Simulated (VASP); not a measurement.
# KBr (Immm) in VASP: settings compared

KBr is run at these levels: PBE, r2SCAN; tasks: single point.

Everything below comes from runs of VASP 6.6.1. Logs are shortened: lines on timing, memory, paths and dates and some standing lists are left out, and cuts for length are marked.

## 1. The cell of the first run

It takes space group Immm (No. 71, orthorhombic). The conventional cell has a = 4.533 Å, b = 4.807 Å, c = 6.604 Å, α = 90.00°, β = 90.00°, γ = 90.00°. Within 4.3 Å of K (site symmetry mmm) lie 6 Br at 3.30 Å. Within 4.3 Å of Br (site symmetry mmm) lie 6 K at 3.30 Å.

## 2. Single point, PBE (shear xy strain +5.8%)

The input, INCAR:

```
SYSTEM = KBr
ALGO = Normal
EDIFF = 1E-7
ENCUT = 520
GGA = PE
ISIF = 2
ISMEAR = -1
LASPH = .TRUE.
LCHARG = .TRUE.
LELF = .TRUE.
LREAL = .FALSE.
LVHAR = .TRUE.
LWAVE = .FALSE.
NBANDS = 15
NELM = 80
PREC = Accurate
SIGMA = 0.02
```

The input, KPOINTS:

```
k-points
0
G
  6 6 6
  0 0 0
```

The input, POSCAR:

```
KBr
1.0
    0.0965907487      3.3022478201      3.3022478201
    3.3022478201      0.0965907487      3.3022478201
    3.3988385688      3.3988385688      0.0000000000
K Br
1 1
Direct
    0.0000000000      0.0000000000      0.0000000000
    0.5000000000      0.5000000000      0.5000000000
```

Potentials or basis: VASP PAW PBE potentials, release 64 (K_sv, Br).

On the command line:

```
$ cat potpaw_PBE.64/K_sv/POTCAR potpaw_PBE.64/Br/POTCAR > POTCAR
$ mpirun -np 1 vasp_std > vasp.out
```

OUTCAR:

```text
SYSTEM = KBr
   EDIFF = 1E-7
   ENCUT = 520
   GGA = PE
   ISIF = 2
   ISMEAR = -1
   LASPH = .TRUE.
   LREAL = .FALSE.
   NELM = 80
   PREC = Accurate

 ion  position               nearest neighbor table
   1  0.000  0.000  0.000-   2 3.30   2 3.30
   2  0.500  0.500  0.500-   1 3.30   1 3.30

  LATTYP: Found a body centered orthorhombic cell.
 ALAT       =     4.5334837067
 B/A-ratio  =     1.0602626835
 C/A-ratio  =     1.4568257145

  Lattice vectors:

 A1 = (   3.3022478201,   0.0965907487,  -3.3022478201)
 A2 = (  -3.3022478201,  -0.0965907487,  -3.3022478201)
 A3 = (   0.0965907487,   3.3022478201,   3.3022478201)

Analysis of symmetry for initial positions (statically):
=====================================================================
 Subroutine PRICEL returns:
 Original cell was already a primitive cell.

 Routine SETGRP: Setting up the symmetry group for a
 body centered orthorhombic supercell.

 Subroutine GETGRP returns: Found  8 space group operations
 (whereof  8 operations were pure point group operations)
 out of a pool of  8 trial point group operations.

The static configuration has the point symmetry D_2h.

Analysis of symmetry for dynamics (positions and initial velocities):
=====================================================================
 Subroutine PRICEL returns:
 Original cell was already a primitive cell.

 Routine SETGRP: Setting up the symmetry group for a
 body centered orthorhombic supercell.

 Subroutine GETGRP returns: Found  8 space group operations
 (whereof  8 operations were pure point group operations)
 out of a pool of  8 trial point group operations.

The dynamic configuration has the point symmetry D_2h.

 Subroutine INISYM returns: Found  8 space group operations
 (whereof  8 operations are pure point group operations),
 and found     1 'primitive' translations

----------------------------------------------------------------------------------------

                                     Primitive cell

  volume of cell :      71.9594

  direct lattice vectors                    reciprocal lattice vectors
     0.096590749  3.302247820  3.302247820    -0.155974263  0.155974263  0.151412016
     3.302247820  0.096590749  3.302247820     0.155974263 -0.155974263  0.151412016
     3.398838569  3.398838569  0.000000000     0.147109076  0.147109076 -0.151412016

  length of vectors
     4.671082434  4.671082434  4.806683600     0.267547267  0.267547267  0.257308684

  position of ions in fractional coordinates (direct lattice)
     0.000000000  0.000000000  0.000000000
     0.500000000  0.500000000  0.500000000

  ion indices of the primitive-cell ions
   primitive index   ion index
                 1           1
                 2           2

----------------------------------------------------------------------------------------

 KPOINTS: k-points

Automatic generation of k-mesh.
 Grid dimensions read from file:
 generate k-points for:    6    6    6

 Generating k-lattice:

  Cartesian coordinates                     Fractional coordinates (reciprocal lattice)
    -0.025995711  0.025995711  0.025235336     0.166666667  0.000000000  0.000000000
     0.025995711 -0.025995711  0.025235336     0.000000000  0.166666667  0.000000000
     0.024518179  0.024518179 -0.025235336     0.000000000  0.000000000  0.166666667

  Length of vectors
     0.044591211  0.044591211  0.042884781

  Shift w.r.t. Gamma in fractional coordinates (k-lattice)
     0.000000000  0.000000000  0.000000000

 Subroutine IBZKPT returns following result:
 ===========================================

 Found     46 irreducible k-points:

 Following reciprocal coordinates:
            Coordinates               Weight
  0.000000  0.000000  0.000000      1.000000
  0.166667  0.000000  0.000000      4.000000
  0.333333  0.000000  0.000000      4.000000
  0.500000  0.000000  0.000000      2.000000
  0.166667  0.166667  0.000000      2.000000
  0.333333  0.166667  0.000000      4.000000
[... 16 lines left out ...]
 -0.166667  0.333333  0.166667      4.000000
  0.500000  0.500000  0.166667      4.000000
 [... further k-points ...]
   k-points           NKPTS =     46   k-points in BZ     NKDIM =     46   number of bands    NBANDS=     15
   number of dos      NEDOS =    301   number of ions     NIONS =      2
   total plane-waves  NPLWV =  46656
   dimension x,y,z NGX =    36 NGY =   36 NGZ =   36
   dimension x,y,z NGXF=    72 NGYF=   72 NGZF=   72
   ions per type =               1   1
   NGX,Y,Z   is equivalent  to a cutoff of  12.81, 12.81, 12.45 a.u.
   NGXF,Y,Z  is equivalent  to a cutoff of  25.63, 25.63, 24.90 a.u.
 SYSTEM =  KBr
   PREC   = accura    normal or accurate (medium, high low for compatibility)
   ISTART =      0    job   : 0-new  1-cont  2-samecut
   ICHARG =      2    charge: 1-file 2-atom 10-const
   ISPIN  =      1    spin polarized calculation?
   LNONCOLLINEAR =      F non collinear calculations
   LSORBIT =      F    spin-orbit coupling
   LASPH  =      T    aspherical Exc in radial PAW
   ENCUT  =  520.0 eV  38.22 Ry    6.18 a.u.   8.69  8.69  8.94*2*pi/ulx,y,z
   NELM   =     80;   NELMIN=  2; NELMDL= -5     # of ELM steps
   EDIFF  = 0.1E-06   stopping-criterion for ELM
   LREAL  =      F    real-space projection
   EDIFFG = 0.1E-05   stopping-criterion for IOM
   NSW    =      0    number of steps for IOM
   IBRION =     -1    ionic relax: 0-MD 1-quasi-New 2-CG
   NFREE  =      0    steps in history (QN), initial steepest desc. (CG)
   ISIF   =      2    stress and relaxation
   ISYM   =      2    0-nonsym 1-usesym 2-fastsym
   POTIM  = 0.5000    time-step for ionic-motion
   TEBEG  =    0.0;   TEEND  =   0.0 temperature during run
   PSTRESS=    0.0 pullay stress
   NELECT =      16.0000    total number of electrons
   NUPDOWN=      -1.0000    fix difference up-down
   EMIN   =  10.00;   EMAX   =-10.00  energy-range for DOS
   EFERMI =   0.00;   METHOD = LEGACY
   ISMEAR =    -1;   SIGMA  =   0.02  broadening in eV -4-tet -1-fermi 0-gaus
   EFERMI_NEDOS =   21; number of points for ismear=-14 and -15
   IALGO  =     38    algorithm
   IMIX   =      4    mixing-type and parameters
     AMIX     =   0.40;   BMIX     =  1.00
     AMIX_MAG =   1.60;   BMIX_MAG =  1.00
  volume/ion in A,a.u.               =      35.98       242.80
  Fermi-wavevector in a.u.,A,eV,Ry     =   0.991789  1.874209 13.383295  0.983644
  Thomas-Fermi vector in A             =   2.123555
   LORBIT       =      0    0 simple, 1 ext, 2 COOP (PROOUT), +10 PAW based schemes
   GGA     = PE    functional components
   LHFCALC =     F    Hartree Fock is set to
   AEXX    =    0.0000 exact exchange contribution
   IVDW    =     0    specifies the selected vdW correction
   LEPSILON=     F    determine dielectric tensor
   LRPA    =     F    only Hartree local field effects (RPA)
 non-spin polarized calculation
  energy-cutoff  :      520.00
  volume of cell :       71.96
 maximum number of plane-waves:      1954
   NGX = 17   NGY = 17   NGZ = 17

 number of electron      16.0000001 magnetization

 Free energy of the ion-electron system (eV)
  ---------------------------------------------------
  ext. energy  EPLUGINS =         0.00000000
  ---------------------------------------------------
  free energy    TOTEN  =        -6.21165546 eV

  energy without entropy =       -6.21165546  energy(sigma->0) =       -6.21165546

 E-fermi :  -1.2099     XC(G=0):  -7.3668

 val. band max:       -1.6703778357   @ k =   0.0000   0.0000   0.0000
 cond. band min:       2.6798368754   @ k =   0.0000   0.0000   0.0000
 fundamental gap:      4.3502147112
 Fermi energy:        -1.2099423084

 k-point     1 :       0.0000    0.0000    0.0000
  band No.  band energies     occupation
      1     -29.5356      2.00000
      2     -14.0313      2.00000
      3     -13.0150      2.00000
      4     -13.0123      2.00000
      5     -13.0092      2.00000
      6      -1.8000      2.00000
      7      -1.7442      2.00000
      8      -1.6704      2.00000
      9       2.6798      0.00000
     10       5.6356      0.00000
     11       5.8666      0.00000
     12       6.0959      0.00000
     13       6.6846      0.00000
     14       6.7034      0.00000
     15       9.8606      0.00000

 k-point     2 :       0.1667    0.0000    0.0000
  band No.  band energies     occupation
      1     -29.5340      2.00000
      2     -14.0784      2.00000
      3     -13.0159      2.00000
      4     -13.0102      2.00000
      5     -12.9492      2.00000
      6      -2.0742      2.00000
      7      -1.8938      2.00000
      8      -1.8145      2.00000
      9       3.3500      0.00000
     10       5.8111      0.00000
     11       5.9745      0.00000
     12       6.2814      0.00000
     13       7.0409      0.00000
     14       7.0602      0.00000
     15      10.8440      0.00000

 k-point     3 :       0.3333    0.0000    0.0000
  band No.  band energies     occupation
      1     -29.5309      2.00000
      2     -14.1595      2.00000
      3     -13.0211      2.00000
      4     -13.0121      2.00000
      5     -12.8324      2.00000
      6      -2.6619      2.00000
      7      -2.0696      2.00000
      8      -1.9945      2.00000
      9       4.4572      0.00000
     10       6.0381      0.00000
     11       6.8762      0.00000
     12       7.1736      0.00000
     13       7.8818      0.00000
     14       8.0022      0.00000
     15       9.8042      0.00000
[... 343 lines left out ...]
 k-point    23 :      -0.1667    0.3333    0.1667
  band No.  band energies     occupation
      1     -29.5291      2.00000
      2     -14.0813      2.00000
      3     -13.0497      2.00000
      4     -13.0261      2.00000
      5     -12.9103      2.00000
      6      -2.6238      2.00000
      7      -2.1331      2.00000
      8      -2.0989      2.00000
      9       5.0451      0.00000
     10       5.3569      0.00000
     11       7.0969      0.00000
     12       7.8502      0.00000
     13       8.1099      0.00000
     14       8.2695      0.00000
     15       9.2998      0.00000

 k-point    24 :       0.5000    0.5000    0.1667
  band No.  band energies     occupation
      1     -29.5290      2.00000
      2     -14.0220      2.00000
      3     -13.0703      2.00000
      4     -13.0409      2.00000
      5     -12.9663      2.00000
      6      -2.5575      2.00000
      7      -2.2190      2.00000
      8      -1.9417      2.00000
      9       4.5280      0.00000
     10       5.6571      0.00000
     11       7.1991      0.00000
     12       7.8378      0.00000
     13       8.0031      0.00000
     14       8.7335      0.00000
     15       9.1405      0.00000

 [... further k-points ...]

------------------------ aborting loop because EDIFF is reached ----------------------------------------

  FORCE on cell =-STRESS in cart. coord.  units (eV):
  Direction    XX          YY          ZZ          XY          YZ          ZX
  --------------------------------------------------------------------------------------
  -------------------------------------------------------------------------------------
  Total        0.3244531      0.3244531      0.3143070     -0.1318028      0.0000000      0.0000000
  in kB        7.2239595      7.2239595      6.9980560     -2.9345932      0.0000000      0.0000000
  external PRESSURE =       7.1486583 kB  Pullay stress =       0.0000000 kB

 VOLUME and BASIS-vectors are now :
 -----------------------------------------------------------------------------
  energy-cutoff  :      520.00
  volume of cell :       71.96
      direct lattice vectors                 reciprocal lattice vectors
     0.096590749  3.302247820  3.302247820    -0.155974263  0.155974263  0.151412016
     3.302247820  0.096590749  3.302247820     0.155974263 -0.155974263  0.151412016
     3.398838569  3.398838569  0.000000000     0.147109076  0.147109076 -0.151412016

 POSITION                                       TOTAL-FORCE (eV/Angst)
 -----------------------------------------------------------------------------------
      0.00000      0.00000      0.00000         0.000000      0.000000     -0.000000
      3.39884      3.39884      3.30225         0.000000     -0.000000      0.000000
 -----------------------------------------------------------------------------------
    total drift:                                0.000000      0.000000      0.000000

  FREE ENERGIE OF THE ION-ELECTRON SYSTEM (eV)
  ---------------------------------------------------
  free  energy   TOTEN  =        -6.2116554569 eV

  energy  without entropy=       -6.2116554569  energy(sigma->0) =       -6.21165546
```

It took 34 s on 1 thread of Intel Xeon Platinum 8559C (Emerald Rapids), shared host; peak memory 0.23 GiB.

Results:

```
Free energy            : -6.2117 eV
Pressure               : 0.7 GPa
Band gap on the k mesh : 4.35 eV
```

Stress tensor (GPa, compression positive):
```
 0.72 -0.29  0.00
-0.29  0.72  0.00
 0.00  0.00  0.70
```

Levels at points of the mesh, in eV from the valence-band top:
```csv
k point,band 4,band 5,band 6,band 7,band 8,band 9,band 10,band 11,band 12,band 13
"(0.00, 0.00, 0.00)",-11.34,-11.34,-0.13,-0.07,0.00,4.35,7.31,7.54,7.77,8.36
"(0.50, 0.00, 0.00)",-11.34,-11.11,-1.24,-0.48,-0.41,6.51,8.22,9.60,9.76,9.90
"(0.50, 0.50, 0.00)",-11.38,-11.38,-0.88,-0.44,-0.26,5.79,7.13,9.31,9.43,9.58
"(0.00, 0.00, 0.50)",-11.34,-11.08,-1.26,-0.40,-0.31,6.52,8.04,9.50,9.77,9.95
"(0.50, 0.00, 0.50)",-11.38,-11.37,-0.89,-0.36,-0.35,5.79,7.11,9.26,9.42,9.55
```

Caveat: the cell differs from its parent crystal (shear xy strain +5.8%).

(Continued in part 2 of 2.)
